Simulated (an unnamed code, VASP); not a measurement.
One calculation of CdTe, two programs

Contents of POSCAR:

```
CdTe
1.0
    0.0000000000      3.2500000000      3.2500000000
    3.2500000000      0.0000000000      3.2500000000
    3.2500000000      3.2500000000      0.0000000000
Cd Te
1 1
Direct
    0.0000000000      0.0000000000      0.0000000000
    0.2500000000      0.2500000000      0.2500000000
```

INCAR.step1

```
ALGO = Normal
EDIFF = 1E-5
EDIFFG = -0.005
ENCUT = 550
GGA = PE
GGA_COMPAT = F
IBRION = 2
ISIF = 3
ISMEAR = 0
LASPH = T
LCHARG = F
LREAL = F
LWAVE = T
NELM = 120
NELMIN = 4
NSW = 100
PREC = Accurate
SIGMA = 0.02
```

The input INCAR.step2:

```
ALGO = Normal
EDIFF = 1E-7
EDIFFG = -0.002
ENCUT = 550
GGA_COMPAT = F
IBRION = 2
ISIF = 3
ISMEAR = 0
ISTART = 1
LASPH = T
LCHARG = F
LMIXTAU = T
LREAL = F
LWAVE = F
METAGGA = R2SCAN
NELM = 120
NELMIN = 4
NSW = 100
PREC = Accurate
SIGMA = 0.02
```

The input KPOINTS:

```
k-points
0
Gamma
  8 8 8
```

Input for the unnamed code:

```yaml
crystal:
  lattice:
    - [0.0, 3.25, 3.25]
    - [3.25, 0.0, 3.25]
    - [3.25, 3.25, 0.0]
  atoms:
    - { symbol: Cd, position: [0.0, 0.0, 0.0] }
    - { symbol: Te, position: [0.25, 0.25, 0.25] }
basis:
  ecutwfc: 500
kpoints:
  mp_grid: { grid: [8, 8, 8] }
hamiltonian:
  xc: r2scan
  pseudopotentials: { kind: paw, paw: { folder: soft_1 } }
scf:
  occupations: { method: gaussian, width: 0.02 }
output:
  forces: true
  stress: true
  eigenvalues: true
  write_density: true
  write_potential: true
  elf: true
  volumetric_format: npy
relax:
  adjacent_minimum: "off"
  f_tol: 0.002
  max_steps: 80
  cell: { stress_tol: 0.02 }
```

Alike in both runs: task relaxation of cell and atoms; functional r2SCAN; k mesh 8 × 8 × 8; occupations gaussian, width 0.02 eV; no spin polarisation.

|  | VASP | unnamed code |
| --- | --- | --- |
| version | VASP 6.6.1 | unnamed code |
| potentials or method | VASP PAW PBE potentials, release 64 (Cd, Te) | scalar-relativistic, plane waves, PAW |
| plane-wave cutoff (eV) | 550 | 500 |
| valence electrons in the cell | 18 | 36 |

```csv
,VASP,unnamed code,unnamed code less VASP
"gap on the k mesh at the Fermi level, each at its own relaxed structure (eV)",1.15,1.16,+0.009
relaxed volume (Å³/atom),35.32,35.26,-0.062
relaxed length of the cell vector where the two differ most in proportion (Å),4.640,4.637,-0.0027
```

VASP's potentials were made for PBE, not for r2SCAN. VASP's potentials hold 18 valence electrons a cell and the unnamed code's 36, so a difference there can come from the potentials and not from the codes.

Spin-orbit coupling is off throughout.

Run times:

|  | unnamed code | VASP |
| --- | --- | --- |
| wall time | 17 s | not given |
| run on | 4 threads | 1 core |
| processor | Arm Neoverse V2 | Intel Xeon 8259CL |
| launch command | `dft run input.yaml --threads 4 --pin off --max-ram 12288MiB --backend cpu --events-out ev --progress --plain --runs-dir out` | `mpirun -np 1 vasp_std > vasp.out` |

Each run was timed once on a host shared with other jobs, which can slow it. The unnamed code's time covers its whole relaxation, of 5 steps. The unnamed code was a development build.
